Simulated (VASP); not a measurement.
Here is a VASP 6.6.1 calculation.

POSCAR

```
MnS
1.0
    3.9998416730     -0.0000000001      0.0000000000
   -1.9999208364      3.4639645000      0.0000000000
    0.0000000000      0.0000000000      6.3555563023
Mn S
2 2
Direct
    0.3333333333      0.6666666667      0.0070008098
    0.6666666667      0.3333333333      0.5070001545
    0.3333333333      0.6666666667      0.3779995829
    0.6666666667      0.3333333333      0.8779994528
```

Contents of INCAR.step1:

```
SYSTEM = MnS
PREC = Accurate
ENCUT = 520
EDIFF = 1E-5
ISMEAR = 0
SIGMA = 0.05
LREAL = .FALSE.
LASPH = .TRUE.
NELM = 150
ALGO = Normal
ISIF = 2
LWAVE = .TRUE.
ISPIN = 2
MAGMOM = 5 -5 0 0
LORBIT = 11
LMAXMIX = 4
NBANDS = 31
GGA = PE
KPAR = 2
```

INCAR.step2

```
SYSTEM = MnS
PREC = Accurate
ENCUT = 520
EDIFF = 1E-7
ISMEAR = 0
SIGMA = 0.05
LREAL = .FALSE.
LASPH = .TRUE.
NELM = 150
ALGO = Normal
ISIF = 2
LWAVE = .FALSE.
LCHARG = .TRUE.
ISPIN = 2
MAGMOM = 5 -5 0 0
LORBIT = 11
LMAXMIX = 4
GGA = PE
LHFCALC = .TRUE.
AEXX = 0.4
PRECFOCK = Normal
LVHAR = .TRUE.
NBANDS = 31
ISTART = 1
KPAR = 2
```

Contents of KPOINTS:

```
regular mesh
0
G
  4 4 2
  0 0 0
```

Potentials or basis: VASP PAW PBE potentials, release 64 (Mn_pv, S).

Run with:

```sh
$ cat potpaw_PBE.64/Mn_pv/POTCAR potpaw_PBE.64/S/POTCAR > POTCAR
$ cp INCAR.step1 INCAR
$ mpirun -np 2 vasp_std > vasp.out
$ cp INCAR.step2 INCAR
$ mpirun -np 2 vasp_std > vasp.out
```

(1) Estimate the band gap on the k mesh.

(2) What does it give for the largest force?

Answers

(1) 5.26 eV.

(2) 0.377 eV/Å.

Caveat: the k points lie up to 0.49 Å⁻¹ apart; the antiferromagnetic order is the one typed at the start, and another may lie lower; the PAW data sets were made with another functional, which shifts forces and pressure a little.

The VASP run behind this (4 atoms in its input) took 30 min of wall time on 2 MPI ranks of Intel Xeon Platinum 8259CL (Skylake/Cascade Lake). The host was shared with other jobs.
